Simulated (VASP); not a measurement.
# KBr in VASP: relaxation of the atoms with PBE

Aim: the relaxation of the atoms of KBr with PBE.

Program: VASP 6.6.1. These are calculated values, not measurements. Logs are shortened: lines on timing, memory, paths and dates and some standing lists are left out, and cuts for length are marked.

**1. The cell of the first run**

The cell holds a slab with vacuum, 4 atoms: a = 4.737 Å, b = 4.737 Å, c = 17.350 Å, α = 90.00°, β = 90.00°, γ = 90.00°.

**2. Relaxation of the atoms, PBE**

INCAR reads:

```
SYSTEM = KBr
ALGO     = Normal         ! electronic algorithm
DIPOL    = 0.5 0.5 0.500
EDIFF    = 1E-7           ! SCF threshold, eV
EDIFFG   = -0.03          ! ionic threshold
ENCUT    = 450            ! plane-wave cutoff, eV
GGA      = PE             ! functional
GGA_COMPAT= .FALSE.      
IBRION   = 2              ! ionic algorithm
IDIPOL   = 3            
ISIF     = 2              ! what is computed and relaxed
ISMEAR   = 0              ! smearing method
LASPH    = .TRUE.         ! aspherical terms in the spheres
LCHARG   = .FALSE.        ! write CHGCAR
LDIPOL   = .TRUE.       
LREAL    = .FALSE.        ! projectors in reciprocal space
LWAVE    = .FALSE.        ! write WAVECAR
NELM     = 120            ! most SCF steps
NELMDL   = -8           
NELMIN   = 4            
NSW      = 70             ! ionic steps
PREC     = Accurate       ! precision mode
SIGMA    = 0.05           ! smearing width, eV
```

KPOINTS reads:

```
k-points
0
G
  6 6 1
  0 0 0
```

POSCAR reads:

```
KBr
1.0
    4.7373024294      0.0000000000      0.0000000000
    0.0000000000      4.7373024294      0.0000000000
    0.0000000000      0.0000000000     17.3497786724
K Br
2 2
Selective dynamics
Direct
    0.5000000000      0.5000000000      0.4034633601  F F F
    0.0000000000      0.0000000000      0.5965366399  T T T
    0.0000000000      0.0000000000      0.4034633601  F F F
    0.5000000000      0.5000000000      0.5965366399  T T T
```

Potentials or basis: VASP PAW PBE potentials, release 64 (K_sv, Br).

On the command line:

```bash
> cat potpaw_PBE.64/K_sv/POTCAR potpaw_PBE.64/Br/POTCAR > POTCAR
> mpirun -np 1 vasp_std > vasp.out
```

OUTCAR:

```text
SYSTEM = KBr
   EDIFF = 1E-7
   EDIFFG = -0.03
   ENCUT = 450
   GGA = PE
   IBRION = 2
   ISIF = 2
   ISMEAR = 0
   LASPH = .TRUE.
   LREAL = .FALSE.
   NELM = 120
   NELMDL = -8
   NELMIN = 4
   NSW = 70
   PREC = Accurate

 ion  position               nearest neighbor table
   1  0.500  0.500  0.403-
   2  0.000  0.000  0.597-
   3  0.000  0.000  0.403-
   4  0.500  0.500  0.597-

  LATTYP: Found a simple tetragonal cell.
 ALAT       =     4.7373024294
 C/A-ratio  =     3.6623751451

  Lattice vectors:

 A1 = (   4.7373024294,   0.0000000000,   0.0000000000)
 A2 = (   0.0000000000,   4.7373024294,   0.0000000000)
 A3 = (   0.0000000000,   0.0000000000,  17.3497786724)

Analysis of symmetry for initial positions (statically):
=====================================================================
 Subroutine PRICEL returns:
 Original cell was already a primitive cell.

 Routine SETGRP: Setting up the symmetry group for a
 simple tetragonal supercell.

 Subroutine GETGRP returns: Found 16 space group operations
 (whereof  8 operations were pure point group operations)
 out of a pool of 16 trial point group operations.

The static configuration has the point symmetry C_4v.
 The point group associated with its full space group is D_4h.

Analysis of symmetry for dynamics (positions and initial velocities):
=====================================================================
 Subroutine PRICEL returns:
 Original cell was already a primitive cell.

 Routine SETGRP: Setting up the symmetry group for a
 simple tetragonal supercell.

 Subroutine GETGRP returns: Found 16 space group operations
 (whereof  8 operations were pure point group operations)
 out of a pool of 16 trial point group operations.

The dynamic configuration has the point symmetry C_4v.
 The point group associated with its full space group is D_4h.

Analysis of constrained symmetry for selective dynamics:
=====================================================================
 Subroutine PRICEL returns:
 Original cell was already a primitive cell.

 Routine SETGRP: Setting up the symmetry group for a
 simple tetragonal supercell.

[... 104 lines left out ...]
   NELECT =      32.0000    total number of electrons
   NUPDOWN=      -1.0000    fix difference up-down
   EMIN   =  10.00;   EMAX   =-10.00  energy-range for DOS
   EFERMI =   0.00;   METHOD = LEGACY
   ISMEAR =     0;   SIGMA  =   0.05  broadening in eV -4-tet -1-fermi 0-gaus
   EFERMI_NEDOS =   21; number of points for ismear=-14 and -15
   IALGO  =     38    algorithm
   IMIX   =      4    mixing-type and parameters
     AMIX     =   0.40;   BMIX     =  1.00
     AMIX_MAG =   1.60;   BMIX_MAG =  1.00
  volume/ion in A,a.u.               =      97.34       656.89
  Fermi-wavevector in a.u.,A,eV,Ry     =   0.711770  1.345050  6.892929  0.506616
  Thomas-Fermi vector in A             =   1.798969
   LORBIT       =      0    0 simple, 1 ext, 2 COOP (PROOUT), +10 PAW based schemes
   GGA     = PE    functional components
   LHFCALC =     F    Hartree Fock is set to
   AEXX    =    0.0000 exact exchange contribution
   IVDW    =     0    specifies the selected vdW correction
   LEPSILON=     F    determine dielectric tensor
   LRPA    =     F    only Hartree local field effects (RPA)
 conjugate gradient relaxation of ions
 non-spin polarized calculation
 Gauss-broadening in eV      SIGMA  =   0.05
  energy-cutoff  :      450.00
  volume of cell :      389.36
 maximum number of plane-waves:      8473
 NGX is ok and might be reduce to    36

--------------------------------------- Ionic step        1  -------------------------------------------

 number of electron      31.9999996 magnetization

 dipolmoment           0.000000      0.000000     -0.000000 electrons x Angstroem

 Free energy of the ion-electron system (eV)
  ---------------------------------------------------
  ext. energy  EPLUGINS =         0.00000000
  ---------------------------------------------------
  free energy    TOTEN  =       -12.15699556 eV

  energy without entropy =      -12.15699556  energy(sigma->0) =      -12.15699556

------------------------ aborting loop because EDIFF is reached ----------------------------------------

 vacuum level on the upper side and lower side of the slab       (xc-potential included)        -0.062        -0.062

  FORCE on cell =-STRESS in cart. coord.  units (eV):
  Direction    XX          YY          ZZ          XY          YZ          ZX
  --------------------------------------------------------------------------------------
  -------------------------------------------------------------------------------------
  Total       -0.7031919     -0.7031919     -0.1843850      0.0000000      0.0000000      0.0000000
  in kB       -2.8935319     -2.8935319     -0.7587172      0.0000000      0.0000000      0.0000000
  external PRESSURE =      -2.1819270 kB  Pullay stress =       0.0000000 kB
[... 101 lines left out ...]
--------------------------------------- Ionic step        4  -------------------------------------------

 number of electron      31.9999996 magnetization

 dipolmoment           0.000000      0.000000      0.028014 electrons x Angstroem

 Free energy of the ion-electron system (eV)
  ---------------------------------------------------
  ext. energy  EPLUGINS =         0.00000000
  ---------------------------------------------------
  free energy    TOTEN  =       -12.15948396 eV

  energy without entropy =      -12.15948396  energy(sigma->0) =      -12.15948396

 E-fermi :  -4.0160     XC(G=0):  -3.2836

 val. band max:       -4.3022095581   @ k =   0.0000   0.0000   0.0000
 cond. band min:      -0.0175310344   @ k =   0.0000   0.0000   0.0000
 fundamental gap:      4.2846785237
 Fermi energy:        -4.0160073178

 k-point     1 :       0.0000    0.0000    0.0000
  band No.  band energies     occupation
      1     -32.5330      2.00000
      2     -32.4081      2.00000
      3     -16.5181      2.00000
      4     -16.4047      2.00000
      5     -16.0052      2.00000
      6     -15.9970      2.00000
[... 219 lines left out ...]
     19       2.5559      0.00000
     20       2.6918      0.00000

------------------------ aborting loop because EDIFF is reached ----------------------------------------

 vacuum level on the upper side and lower side of the slab       (xc-potential included)         0.102        -0.116

  FORCE on cell =-STRESS in cart. coord.  units (eV):
  Direction    XX          YY          ZZ          XY          YZ          ZX
  --------------------------------------------------------------------------------------
  -------------------------------------------------------------------------------------
  Total       -0.6910839     -0.6910839     -0.1307169      0.0000000      0.0000000      0.0000000
  in kB       -2.8437092     -2.8437092     -0.5378808      0.0000000      0.0000000      0.0000000
  external PRESSURE =      -2.0750997 kB  Pullay stress =       0.0000000 kB
[... 19 lines left out ...]
  FREE ENERGIE OF THE ION-ELECTRON SYSTEM (eV)
  ---------------------------------------------------
  free  energy   TOTEN  =       -12.1594839577 eV

  energy  without entropy=      -12.1594839577  energy(sigma->0) =      -12.15948396

 reached required accuracy - stopping structural energy minimisation

 vacuum level on the upper side and lower side of the slab         1.670         1.444
```

OSZICAR:

```text
N       E                     dE             d eps       ncg     rms          rms(c)
DAV:   1     0.235802319555E+03    0.23580E+03   -0.11581E+04   456   0.106E+03
DAV:   2     0.197237779353E+02   -0.21608E+03   -0.20681E+03   512   0.262E+02
DAV:   3    -0.118123417399E+02   -0.31536E+02   -0.31426E+02   632   0.837E+01
[... 73 lines left out ...]
DAV:  12    -0.121594799924E+02   -0.40146E-05   -0.43538E-07   368   0.308E-03    0.946E-04
DAV:  13    -0.121594827870E+02   -0.27946E-05   -0.45902E-07   376   0.296E-03    0.140E-03
DAV:  14    -0.121594837665E+02   -0.97948E-06   -0.28689E-07   384   0.195E-03    0.831E-04
DAV:  15    -0.121594839060E+02   -0.13949E-06   -0.58604E-08   320   0.155E-03    0.533E-04
DAV:  16    -0.121594839577E+02   -0.51660E-07   -0.22980E-08   300   0.915E-04
   4 F= -.12159484E+02 E0= -.12159484E+02  d E =-.248840E-02
```

CONTCAR:

```text
KBr
   1.00000000000000
     4.7373024293999997    0.0000000000000000    0.0000000000000000
     0.0000000000000000    4.7373024293999997    0.0000000000000000
     0.0000000000000000    0.0000000000000000   17.3497786723999994
  K               Br
     2     2
Selective dynamics
Direct
     0.5000000000000000    0.5000000000000000    0.4034633600999982   F   F   F
     0.0000000000000000    1.0000000000000000    0.5940511468324962   T   T   T
     0.0000000000000000    0.0000000000000000    0.4034633600999982   F   F   F
     0.5000000000000000    0.5000000000000000    0.5976675471600634   T   T   T

  0.00000000E+00  0.00000000E+00  0.00000000E+00
  0.00000000E+00  0.00000000E+00  0.00000000E+00
  0.00000000E+00  0.00000000E+00  0.00000000E+00
  0.00000000E+00  0.00000000E+00  0.00000000E+00
```

Wall time 8.6 min (1 thread of Oxide Virtual Turin-like, shared host); peak memory 0.4 GiB.

Results:

```
Free energy               : -12.1595 eV
Energy gained by relaxing : 0.6 meV/atom
Ionic steps               : 4
Band gap on the k mesh    : 4.28 eV
```

Step by step:
```tsv
step	energy change (eV)	largest force on free atoms (eV/Å)	pressure (GPa)
1	0.0000	0.0894	-0.22
2	-0.0004	0.0821	-0.22
3	-0.0015	0.0601	-0.21
4	-0.0025	0.0179	-0.21
```

Final structure:
```
CELL_PARAMETERS angstrom
4.73730 0.00000 0.00000
0.00000 4.73730 0.00000
0.00000 0.00000 17.34978
ATOMIC_POSITIONS crystal
K 0.50000 0.50000 0.40346
K 0.00000 0.00000 0.59405
Br 0.00000 0.00000 0.40346
Br 0.50000 0.50000 0.59767
```
